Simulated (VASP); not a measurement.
Wanted: the native input for a VASP 6.6.1 run.

- Task: electric field gradients
- Functional: PBE
- Potentials or basis: VASP PAW PBE potentials, release 64 (Al, P)
- Cutoff: 400 eV
- k mesh: 12 × 12 × 12
- Occupations: fermi-dirac, width 0.03 eV
- Spin: no spin polarisation
- Dipole correction: no
- Further INCAR settings: ALGO = Normal; EDIFF = 1e-08; NBANDS = 11

The structure of AlP lies in POSCAR:

```
AlP
1.0
    0.0000000000      2.7701882705      2.7701882705
    2.7701882705      0.0000000000      2.7701882705
    2.7701882705      2.7701882705      0.0000000000
Al P
1 1
Direct
    0.0000000000      0.0000000000      0.0000000000
    0.7500000000      0.7500000000      0.7500000000
```

The input as run:

INCAR

```
ALGO = Normal
EDIFF = 1E-8
ENCUT = 400
GGA = PE
GGA_COMPAT = False
ISIF = 2
ISMEAR = -1
LASPH = True
LCHARG = False
LEFG = True
LREAL = False
LWAVE = False
NBANDS = 11
NELM = 120
PREC = Accurate
SIGMA = 0.03
```

KPOINTS

```
k-points
0
Gamma
  12 12 12
```

Potentials or basis: VASP PAW PBE potentials, release 64 (Al, P).

The run is started by

```console
$ cat potpaw_PBE.64/Al/POTCAR potpaw_PBE.64/P/POTCAR > POTCAR
$ mpirun -np 1 vasp_std > vasp.out
```

Results of the run:

```yaml
Pressure: -1.5 GPa
Band_gap_on_the_k_mesh: 1.66 eV (least direct gap 2.93 eV)
Largest_electric_field_gradient_by_atom: under 0.05 V/Å² on every atom
```

Wall time 47 s on 1 thread of Intel Xeon 8259CL, with other jobs on the host, peak memory 0.16 GiB.
